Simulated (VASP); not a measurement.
Input of a VASP 6.6.1 run:

Contents of INCAR:

```
PREC = Accurate ; ENCUT = 520
EDIFF = 1E-7 ; ISMEAR = 0
SIGMA = 0.02 ; LREAL = F
LASPH = T ; NELM = 100
ALGO = Normal ; ISIF = 2
LWAVE = F ; LCHARG = F
GGA = PE ; NBANDS = 17
```

Contents of KPOINTS:

```
regular mesh
0
Gamma
  12 12 12
```

File POSCAR:

```
SnSe
1.0
   -2.1441760442      2.1441760442      3.0458386458
    2.1441760442     -2.1441760442      3.0458386458
    2.1441760442      2.1441760442     -3.0458386458
Sn Se
1 1
Direct
    0.2617670146      0.2617670146      0.0000000000
    0.7382329854      0.7382329854      0.0000000000
```

Potentials or basis: VASP PAW PBE potentials, release 64 (Sn_d, Se).

Launch:

```console
$ cat potpaw_PBE.64/Sn_d/POTCAR potpaw_PBE.64/Se/POTCAR > POTCAR
$ mpirun -np 1 vasp_std > vasp.out
```

(1) Predict the largest force.

(2) Predict the band gap on the k mesh.

(3) Predict the pressure.

Results:

(1) 0.005 eV/Å.

(2) 0.46 eV (least direct gap 0.49 eV).

(3) 0.0 GPa.

Caveat: semilocal functionals underestimate gaps, and a narrow one can read as zero; spin-orbit coupling is left out, which moves the levels of the heavy elements.

The PBE single point behind this (2 atoms in its input) took 2.7 min on one MPI rank of Intel Xeon 8259CL. The host was shared with other jobs.
